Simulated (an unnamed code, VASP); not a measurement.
GeSe: VASP beside the unnamed code

```
CELL_PARAMETERS angstrom
11.23940 0.00000 0.00000
0.00000 3.79400 0.00000
0.00000 0.00000 4.71359
ATOMIC_POSITIONS crystal
Ge 0.12897 0.25000 0.12118
Ge 0.87103 0.75000 0.87882
Ge 0.37103 0.75000 0.62118
Ge 0.62897 0.25000 0.37882
Se 0.84904 0.25000 0.51772
Se 0.15096 0.75000 0.48228
Se 0.65096 0.75000 0.01772
Se 0.34904 0.25000 0.98228
```

Change from the starting cell: uniaxial_z strain +1.0%.

Alike in both runs: task single point; functional r2SCAN; k mesh 2 × 6 × 6; no spin polarisation.

|  | VASP | unnamed code |
| --- | --- | --- |
| version | VASP 6.6.1 | unnamed code |
| potentials or method | VASP PAW PBE potentials, release 64 (Ge_d, Se) | plane waves, PAW |
| plane-wave cutoff (eV) | 550 | 500 |
| occupations | gaussian, width 0.01 eV | fixed |
| valence electrons in the cell | 80 | 120 |

```csv
,VASP,unnamed code,unnamed code less VASP
gap on the k mesh at the Fermi level (eV),1.16,1.17,+0.003
pressure (GPa),-0.2,-0.2,-0.02
"traceless stress, the component that is largest in VASP (GPa)",0.17,0.16,-0.005
rms of the force components (eV/Å),0.008,0.000,-0.0078
```

VASP's potentials were made for PBE, not for r2SCAN. Atom by atom the forces differ by 0.008 eV/Å (rms over components). VASP's potentials hold 80 valence electrons a cell and the unnamed code's 120, so a difference there can come from the potentials and not from the codes.

Cost of the runs:

- unnamed code: 21 s of wall time on 2 threads of an AMD EPYC 7R13 (Zen 3), started by `dft run input.yaml --threads 2 --pin off --max-ram 20275MiB --backend cpu --events-out ev --progress --plain --runs-dir out`.

Each time is that of a single run on a host shared with other jobs, which can slow it. A run may also have computed things that aren't shown. The unnamed code was a development build. These times show the scale of the cost.
